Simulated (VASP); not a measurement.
# NbTe (P-6m2) in VASP: notebook, part 2 of 2

VASP 6.6.1. The steps go on from the part before.

### Step 3. Single point, HSE06

POSCAR reads:

```
NbTe
1.0
    3.7029743866      0.0000000000      0.0000000000
   -1.8514871933      3.2068698884      0.0000000000
    0.0000000000      0.0000000000      3.6942110000
Te Nb
1 1
Direct
    0.6666666667      0.3333333333      0.0000000000
    0.0000000000      0.0000000000      0.5000000000
```

INCAR.step1 reads:

```
PREC = Accurate
ENCUT = 520
EDIFF = 1E-5
ISMEAR = 0
SIGMA = 0.05
LREAL = False
LASPH = True
NELM = 80
ALGO = Normal
ISIF = 2
LWAVE = True
LCHARG = False
GGA = PE
NBANDS = 16
```

INCAR.step2 reads:

```
PREC = Accurate
ENCUT = 520
EDIFF = 1E-7
ISMEAR = 0
SIGMA = 0.05
LREAL = False
LASPH = True
NELM = 80
ALGO = Normal
ISIF = 2
LWAVE = False
LCHARG = False
GGA = PE
LHFCALC = True
HFSCREEN = 0.2079
PRECFOCK = Normal
ISTART = 1
NBANDS = 16
```

KPOINTS reads:

```
regular mesh
0
Gamma
  4 4 4
```

Potentials or basis: VASP PAW PBE potentials, release 64 (Te, Nb_sv).

Run with:

```bash
cat potpaw_PBE.64/Te/POTCAR potpaw_PBE.64/Nb_sv/POTCAR > POTCAR
cp INCAR.step1 INCAR
mpirun -np 1 vasp_std > vasp.out
cp INCAR.step2 INCAR
mpirun -np 1 vasp_std > vasp.out
```

OUTCAR:

```text
PREC = Accurate
   ENCUT = 520
   EDIFF = 1E-7
   ISMEAR = 0
   LREAL = False
   LASPH = True
   NELM = 80
   ISIF = 2
   GGA = PE
   LHFCALC = True
   HFSCREEN = 0.2079
   PRECFOCK = Normal
   ISTART = 1

 ion  position               nearest neighbor table
   1  0.667  0.333  0.000-   2 2.83   2 2.83   2 2.83   2 2.83   2 2.83   2 2.83
   2  0.000  0.000  0.500-   1 2.83   1 2.83   1 2.83   1 2.83   1 2.83   1 2.83

  LATTYP: Found a hexagonal cell.
 ALAT       =     3.7029743866
 C/A-ratio  =     0.9976334196

  Lattice vectors:

 A1 = (   3.7029743866,   0.0000000000,   0.0000000000)
 A2 = (  -1.8514871933,   3.2068698884,   0.0000000000)
 A3 = (   0.0000000000,   0.0000000000,   3.6942110000)

Analysis of symmetry for initial positions (statically):
=====================================================================
 Subroutine PRICEL returns:
 Original cell was already a primitive cell.

 Routine SETGRP: Setting up the symmetry group for a
 hexagonal supercell.

 Subroutine GETGRP returns: Found 12 space group operations
 (whereof 12 operations were pure point group operations)
 out of a pool of 24 trial point group operations.

The static configuration has the point symmetry D_3h.

Analysis of symmetry for dynamics (positions and initial velocities):
=====================================================================
 Subroutine PRICEL returns:
 Original cell was already a primitive cell.

 Routine SETGRP: Setting up the symmetry group for a
 hexagonal supercell.

 Subroutine GETGRP returns: Found 12 space group operations
 (whereof 12 operations were pure point group operations)
 out of a pool of 24 trial point group operations.

The dynamic configuration has the point symmetry D_3h.

 Subroutine INISYM returns: Found 12 space group operations
 (whereof 12 operations are pure point group operations),
 and found     1 'primitive' translations

----------------------------------------------------------------------------------------

                                     Primitive cell

  volume of cell :      43.8686

  direct lattice vectors                    reciprocal lattice vectors
     3.702974387  0.000000000  0.000000000     0.270053178  0.155915275  0.000000000
    -1.851487193  3.206869888  0.000000000     0.000000000  0.311830550  0.000000000
     0.000000000  0.000000000  3.694211000     0.000000000  0.000000000  0.270693796

  length of vectors
     3.702974387  3.702974387  3.694211000     0.311830550  0.311830550  0.270693796

  position of ions in fractional coordinates (direct lattice)
     0.666666667  0.333333333  0.000000000
     0.000000000  0.000000000  0.500000000

  ion indices of the primitive-cell ions
   primitive index   ion index
                 1           1
                 2           2

----------------------------------------------------------------------------------------

 KPOINTS: regular mesh

Automatic generation of k-mesh.
 Grid dimensions read from file:
 generate k-points for:    4    4    4

 Generating k-lattice:

[... 26 lines left out ...]
  0.000000  0.000000  0.500000      1.000000
  0.250000 -0.000000  0.500000      6.000000
  0.500000 -0.000000  0.500000      3.000000
  0.250000  0.250000  0.500000      6.000000
   k-points           NKPTS =     12   k-points in BZ     NKDIM =     64   number of bands    NBANDS=     16
   number of dos      NEDOS =    301   number of ions     NIONS =      2
   total plane-waves  NPLWV =  21952
   dimension x,y,z NGX =    28 NGY =   28 NGZ =   28
   dimension x,y,z NGXF=    56 NGYF=   56 NGZF=   56
   ions per type =               1   1
   NGX,Y,Z   is equivalent  to a cutoff of  12.57, 12.57, 12.60 a.u.
   NGXF,Y,Z  is equivalent  to a cutoff of  25.14, 25.14, 25.20 a.u.
 SYSTEM =  unknown system
   PREC   = accura    normal or accurate (medium, high low for compatibility)
   ISTART =      1    job   : 0-new  1-cont  2-samecut
   ICHARG =      0    charge: 1-file 2-atom 10-const
   ISPIN  =      1    spin polarized calculation?
   LNONCOLLINEAR =      F non collinear calculations
   LSORBIT =      F    spin-orbit coupling
   LASPH  =      T    aspherical Exc in radial PAW
   ENCUT  =  520.0 eV  38.22 Ry    6.18 a.u.   6.89  6.89  6.87*2*pi/ulx,y,z
   NELM   =     80;   NELMIN=  2; NELMDL=  0     # of ELM steps
   EDIFF  = 0.1E-06   stopping-criterion for ELM
   LREAL  =      F    real-space projection
   EDIFFG = 0.1E-05   stopping-criterion for IOM
   NSW    =      0    number of steps for IOM
   IBRION =     -1    ionic relax: 0-MD 1-quasi-New 2-CG
   NFREE  =      0    steps in history (QN), initial steepest desc. (CG)
   ISIF   =      2    stress and relaxation
   ISYM   =      3    0-nonsym 1-usesym 2-fastsym
   POTIM  = 0.5000    time-step for ionic-motion
   TEBEG  =    0.0;   TEEND  =   0.0 temperature during run
   PSTRESS=    0.0 pullay stress
   NELECT =      19.0000    total number of electrons
   NUPDOWN=      -1.0000    fix difference up-down
   EMIN   =  10.00;   EMAX   =-10.00  energy-range for DOS
   EFERMI =   0.00;   METHOD = LEGACY
   ISMEAR =     0;   SIGMA  =   0.05  broadening in eV -4-tet -1-fermi 0-gaus
   EFERMI_NEDOS =   21; number of points for ismear=-14 and -15
   IALGO  =     38    algorithm
   IMIX   =      1    mixing-type and parameters
     AMIX     =   0.40;   BMIX     =  1.00
     AMIX_MAG =   1.60;   BMIX_MAG =  1.00
  volume/ion in A,a.u.               =      21.93       148.02
  Fermi-wavevector in a.u.,A,eV,Ry     =   1.238630  2.340671 20.874103  1.534203
  Thomas-Fermi vector in A             =   2.373147
   LORBIT       =      0    0 simple, 1 ext, 2 COOP (PROOUT), +10 PAW based schemes
   GGA     = PE    functional components
   LHFCALC =     T    Hartree Fock is set to
   PRECFOCK=normal    Normal, Fast or Accurate (Low or Medium for compatibility)
   ENCUT4O =  -1.0   cutoff for four orbital integrals eV
   NKREDX  =     1    reduce k-point grid by
   NKREDY  =     1    reduce k-point grid by
   NKREDZ  =     1    reduce k-point grid by
   AEXX    =    0.2500 exact exchange contribution
   HFSCREEN=    0.2079 screening length (either q_TF or 0.3 A-1)
   HFSCREENC=   0.2079 screening length for correlation (either q_TF or 0.3 A-1)
   ENCUTFOCK=  -1.0 apply spherical cutoff to Coloumb kernel
   IVDW    =     0    specifies the selected vdW correction
   LEPSILON=     F    determine dielectric tensor
   LRPA    =     F    only Hartree local field effects (RPA)
 non-spin polarized calculation
 Gauss-broadening in eV      SIGMA  =   0.05
  energy-cutoff  :      520.00
  volume of cell :       43.87
 maximum number of plane-waves:      1200
 NGX is ok and might be reduce to    28

 number of electron      18.9999998 magnetization

 Free energy of the ion-electron system (eV)
  ---------------------------------------------------
  ext. energy  EPLUGINS =         0.00000000
  ---------------------------------------------------
  free energy    TOTEN  =       -16.26827161 eV

  energy without entropy =      -16.26825278  energy(sigma->0) =      -16.26826219

 E-fermi :  10.9650     XC(G=0):  -9.2939

 val. band max:       10.8465049049   @ k =   0.5000  -0.0000   0.0000
 cond. band min:      11.0838294629   @ k =   0.2500  -0.0000   0.0000
 fundamental gap:      0.2373245581
 Fermi energy:        10.9649867616

 k-point     1 :       0.0000    0.0000    0.0000
  band No.  band energies     occupation
      1     -48.6220      2.00000
      2     -23.4628      2.00000
      3     -23.1802      2.00000
      4     -23.1802      2.00000
      5      -4.8398      2.00000
      6       7.2402      2.00000
[... 205 lines left out ...]
      3     -23.3059      2.00000
      4     -23.2413      2.00000
      5      -2.5579      2.00000
      6       4.2123      2.00000
[... 8 lines left out ...]
     15      16.4066      0.00000
     16      18.2871      0.00000

------------------------ aborting loop because EDIFF is reached ----------------------------------------

  FORCE on cell =-STRESS in cart. coord.  units (eV):
  Direction    XX          YY          ZZ          XY          YZ          ZX
  --------------------------------------------------------------------------------------
  -------------------------------------------------------------------------------------
  Total       -1.1606978     -1.1606978     -2.3028916      0.0000000      0.0000000      0.0000000
  in kB      -42.3912290    -42.3912290    -84.1066507      0.0000000      0.0000000      0.0000000
  external PRESSURE =     -56.2963696 kB  Pullay stress =       0.0000000 kB

 VOLUME and BASIS-vectors are now :
 -----------------------------------------------------------------------------
  energy-cutoff  :      520.00
  volume of cell :       43.87
      direct lattice vectors                 reciprocal lattice vectors
     3.702974387  0.000000000  0.000000000     0.270053178  0.155915275  0.000000000
    -1.851487193  3.206869888  0.000000000     0.000000000  0.311830550  0.000000000
     0.000000000  0.000000000  3.694211000     0.000000000  0.000000000  0.270693796

 POSITION                                       TOTAL-FORCE (eV/Angst)
 -----------------------------------------------------------------------------------
      1.85149      1.06896      0.00000         0.000000      0.000000      0.000000
      0.00000      0.00000      1.84711        -0.000000     -0.000000      0.000000
 -----------------------------------------------------------------------------------
    total drift:                               -0.000000      0.000000     -0.000000

  FREE ENERGIE OF THE ION-ELECTRON SYSTEM (eV)
  ---------------------------------------------------
  free  energy   TOTEN  =       -16.2682716094 eV

  energy  without entropy=      -16.2682527770  energy(sigma->0) =      -16.26826219
```

Wall time 12 min (1 thread of Intel Xeon Platinum 8488C (Sapphire Rapids), shared host); peak memory 0.28 GiB.

Results:

* Free energy: -16.2683 eV
* Pressure: -5.6 GPa
* Band gap on the k mesh: zero (an odd number of electrons rules out a gap without spin polarisation)

Caveat: the k points lie up to 0.49 Å⁻¹ apart, too coarse for converged energies and pressures of a metal; the PAW data sets were made with another functional, which shifts forces and pressure a little; spin-orbit coupling is left out, which moves the levels of the heavy elements; an odd number of electrons without spin polarisation forces a metal; a magnetic or distorted state may lie lower.

### Step 4. Relaxation of cell and atoms, RPBE+D4

INCAR reads:

```
PREC = Accurate ; ENCUT = 600
EDIFF = 1E-6 ; ISMEAR = -1
SIGMA = 0.05 ; LREAL = F
LASPH = T ; NELM = 100
ALGO = Normal ; ISIF = 3
LWAVE = F ; LCHARG = F
GGA = RP ; IVDW = 13
IBRION = 2 ; NSW = 60
EDIFFG = -0.01
```

KPOINTS reads:

```
regular mesh
0
Gamma
  8 8 7
```

POSCAR is that of step 3.

Run with:

```bash
cat potpaw_PBE.64/Te/POTCAR potpaw_PBE.64/Nb_sv/POTCAR > POTCAR
mpirun -np 1 vasp_std > vasp.out
```

Run time: 73 s. Hardware: 1 thread of AMD EPYC 9R45 (Zen 5), shared host; peak memory 0.17 GiB.

The run converged. Its results:

- Free energy: -14.4978 eV
- Relaxed volume: 20.92 Å³/atom
- Relaxed cell: a = 3.617 Å, b = 3.617 Å, c = 3.694 Å, α = 90.00°, β = 90.00°, γ = 120.00°
- Space group after relaxing (to 0.1 Å): P-6m2 (No. 187)
- Energy gained by relaxing: 17.9 meV/atom
- Ionic steps: 8
- Pressure after relaxing: 0.1 GPa
- Band gap on the k mesh: zero (an odd number of electrons rules out a gap without spin polarisation)
- Dispersion energy per atom: -0.919 eV

The path:
```csv
step,energy change (eV),largest force (eV/Å),pressure (GPa),volume (Å³)
1,0.0000,0.0000,-5.11,43.87
2,0.0310,0.0000,9.01,39.57
3,-0.0318,0.0000,0.04,42.01
4,-0.0318,0.0000,0.15,41.97
5,-0.0354,0.0000,0.10,41.89
6,-0.0358,0.0000,0.08,41.86
7,-0.0358,0.0000,0.06,41.85
8,-0.0358,0.0000,0.07,41.85
```

Final structure:
```
Te Nb
1.0
     3.61674    0.00000    0.00000
    -1.80837    3.13219    0.00000
     0.00000    0.00000    3.69409
Te Nb
1 1
Direct
  0.66667 0.33333 0.00000
  0.00000 0.00000 0.50000
```

Levels at points of the mesh, in eV from the Fermi level:
```
           k point  band 6  band 7  band 8  band 9  band 10  band 11  band 12  band 13
(0.00, 0.00, 0.00)   -3.23   -3.12   -3.12   -2.56     0.12     0.12     2.63     2.63
(0.50, 0.00, 0.00)   -7.49   -4.13   -2.83   -2.51    -0.25     1.39     1.74     3.08
```

Caveat: the PAW data sets were made with another functional, which shifts forces and pressure a little; spin-orbit coupling is left out, which moves the levels of the heavy elements; an odd number of electrons without spin polarisation forces a metal; a magnetic or distorted state may lie lower.

### Step 5. Relaxation of cell and atoms, revPBE+D3(BJ)

INCAR reads:

```
SYSTEM = NbTe
PREC = Accurate
ENCUT = 600
EDIFF = 1E-6
ISMEAR = -1
SIGMA = 0.05
LREAL = .False.
LASPH = .True.
NELM = 60
ALGO = Normal
ISIF = 3
LWAVE = .False.
LCHARG = .False.
GGA = RE
IVDW = 12
IBRION = 2
NSW = 60
EDIFFG = -0.01
```

KPOINTS reads:

```
regular mesh
0
Gamma
  8 8 7
  0 0 0
```

POSCAR is that of step 4.

Run with:

```bash
cat potpaw_PBE.64/Te/POTCAR potpaw_PBE.64/Nb_sv/POTCAR > POTCAR
mpirun -np 1 vasp_std > vasp.out
```

Wall time 71 s (1 thread of AMD EPYC 9R45 (Zen 5), shared host); peak memory 0.18 GiB.

The run converged. Its results:

| Quantity | Value |
| --- | --- |
| Free energy | -15.3336 eV |
| Relaxed volume | 20.36 Å³/atom |
| Relaxed cell | a = 3.577 Å, b = 3.577 Å, c = 3.674 Å, α = 90.00°, β = 90.00°, γ = 120.00° |
| Space group after relaxing (to 0.1 Å) | P-6m2 (No. 187) |
| Energy gained by relaxing | 44.6 meV/atom |
| Ionic steps | 6 |
| Pressure after relaxing | 0.0 GPa |
| Band gap on the k mesh | zero (an odd number of electrons rules out a gap without spin polarisation) |
| Dispersion energy per atom | -1.280 eV |

Step by step:
```tsv
step	energy change (eV)	largest force (eV/Å)	pressure (GPa)	volume (Å³)
1	0.0000	0.0000	-8.31	43.87
2	0.1106	0.0000	17.64	37.04
3	-0.0820	0.0000	-0.19	40.98
4	-0.0820	0.0000	0.03	40.92
5	-0.0882	0.0000	0.00	40.80
6	-0.0892	0.0000	0.03	40.72
```

Final structure:
```xyz
2
Lattice="3.5771 0.0000 0.0000 -1.7885 3.0978 0.0000 0.0000 0.0000 3.6744" Properties=species:S:1:pos:R:3 pbc="T T T"
Te    1.7885    1.0326    0.0000
Nb    0.0000    0.0000    1.8372
```

Levels at points of the mesh, in eV from the Fermi level:
```
           k point  band 6  band 7  band 8  band 9  band 10  band 11  band 12  band 13
(0.00, 0.00, 0.00)   -3.37   -3.15   -3.15   -2.61     0.12     0.12     2.74     2.74
(0.50, 0.00, 0.00)   -7.66   -4.26   -2.95   -2.49    -0.27     1.46     1.86     3.15
```

Caveat: the dispersion term is far too large for a dense solid, which distorts pressure and volume; the PAW data sets were made with another functional, which shifts forces and pressure a little; spin-orbit coupling is left out, which moves the levels of the heavy elements; an odd number of electrons without spin polarisation forces a metal; a magnetic or distorted state may lie lower.

### Step 6. Relaxation of cell and atoms, revPBE+D4

INCAR reads:

```
PREC = Accurate ; ENCUT = 600
EDIFF = 1E-7 ; ISMEAR = -1
SIGMA = 0.05 ; LREAL = False
LASPH = True ; NELM = 60
ALGO = Normal ; ISIF = 3
LWAVE = False ; LCHARG = False
GGA = RE ; IVDW = 13
IBRION = 2 ; NSW = 60
EDIFFG = -0.01
```

KPOINTS reads:

```
Automatic mesh
0
Gamma
  8 8 7
```

POSCAR is that of step 5.

Potentials or basis: VASP PAW PBE potentials, release 64 (Te, Nb_sv).

Run with:

```bash
cat potpaw_PBE.64/Te/POTCAR potpaw_PBE.64/Nb_sv/POTCAR > POTCAR
mpirun -np 1 vasp_std > vasp.out
```

Run time: 1.7 min. Hardware: 1 thread of AMD EPYC 9R45 (Zen 5), shared host; peak memory 0.17 GiB.

The run converged. Its results:

```
Free energy                           : -14.3978 eV
Relaxed volume                        : 21.02 Å³/atom
Relaxed cell                          : a = 3.628 Å, b = 3.628 Å, c = 3.687 Å, α = 90.00°, β = 90.00°, γ = 120.00°
Space group after relaxing (to 0.1 Å) : P-6m2 (No. 187)
Energy gained by relaxing             : 14.6 meV/atom
Ionic steps                           : 9
Pressure after relaxing               : 0.0 GPa
Band gap on the k mesh                : zero (an odd number of electrons rules out a gap without spin polarisation)
Dispersion energy per atom            : -0.779 eV
```

The path:
| step | energy change (eV) | largest force (eV/Å) | pressure (GPa) | volume (Å³) |
| --- | --- | --- | --- | --- |
| 1 | 0.0000 | 0.0000 | -4.72 | 43.87 |
| 2 | 0.0271 | 0.0000 | 8.20 | 39.90 |
| 3 | -0.0265 | 0.0000 | 0.00 | 42.16 |
| 4 | -0.0266 | 0.0000 | 0.11 | 42.13 |
| 5 | -0.0289 | 0.0000 | 0.08 | 42.06 |
| 6 | -0.0293 | 0.0000 | 0.08 | 42.01 |
| 7 | -0.0293 | 0.0000 | 0.08 | 42.02 |
| 8 | -0.0293 | 0.0000 | -0.11 | 42.08 |
| 9 | -0.0293 | 0.0000 | 0.02 | 42.04 |

Final structure:
```
CELL_PARAMETERS angstrom
3.62848 0.00000 0.00000
-1.81424 3.14235 0.00000
0.00000 0.00000 3.68667
ATOMIC_POSITIONS crystal
Te 0.66667 0.33333 0.00000
Nb 0.00000 0.00000 0.50000
```

Levels at points of the mesh, in eV from the Fermi level:
```tsv
k point	band 6	band 7	band 8	band 9	band 10	band 11	band 12	band 13
(0.00, 0.00, 0.00)	-3.21	-3.14	-3.14	-2.52	0.12	0.12	2.61	2.61
(0.50, 0.00, 0.00)	-7.46	-4.09	-2.81	-2.54	-0.24	1.36	1.70	3.09
```

Caveat: the PAW data sets were made with another functional, which shifts forces and pressure a little; spin-orbit coupling is left out, which moves the levels of the heavy elements; an odd number of electrons without spin polarisation forces a metal; a magnetic or distorted state may lie lower.

### Step 7. Overview

| task | level | cell | k mesh | cutoff (eV) | smearing | grid for exact exchange (PRECFOCK) | share of exact exchange | screening parameter | gap on the mesh (eV) | pressure (GPa) | relaxed volume (Å³/atom) |
| --- | --- | --- | --- | --- | --- | --- | --- | --- | --- | --- | --- |
| single point | HSE06 | as given | 4 × 4 × 4 | 520 | gaussian 0.05 eV | Normal | 0.25 | 0.2079 1/Å | none | -5.6 | - |
| relaxation of cell and atoms | RPBE+D4 | relaxed | 8 × 8 × 7 | 600 | fermi-dirac 0.05 eV | - | - | - | none | 0.1 | 20.92 |
| relaxation of cell and atoms | revPBE+D3(BJ) | relaxed | 8 × 8 × 7 | 600 | fermi-dirac 0.05 eV | - | - | - | none | 0.0 | 20.36 |
| relaxation of cell and atoms | revPBE+D4 | relaxed | 8 × 8 × 7 | 600 | fermi-dirac 0.05 eV | - | - | - | none | 0.0 | 21.02 |

Alike in all rows: potentials or basis VASP PAW PBE potentials, release 64 (Te, Nb_sv); no spin polarisation.

Caveats: some runs use coarse meshes; the PAW data sets were made with another functional, which shifts forces and pressure a little; spin-orbit coupling is left out, which moves the levels of the heavy elements; an odd number of electrons without spin polarisation forces a metal; a magnetic or distorted state may lie lower; the dispersion term is far too large for a dense solid, which distorts pressure and volume (at least some runs).

Absolute energies hang on the potentials; compare differences alone.

The gap in the log of VASP goes by the Fermi energy; the results here count the filled bands.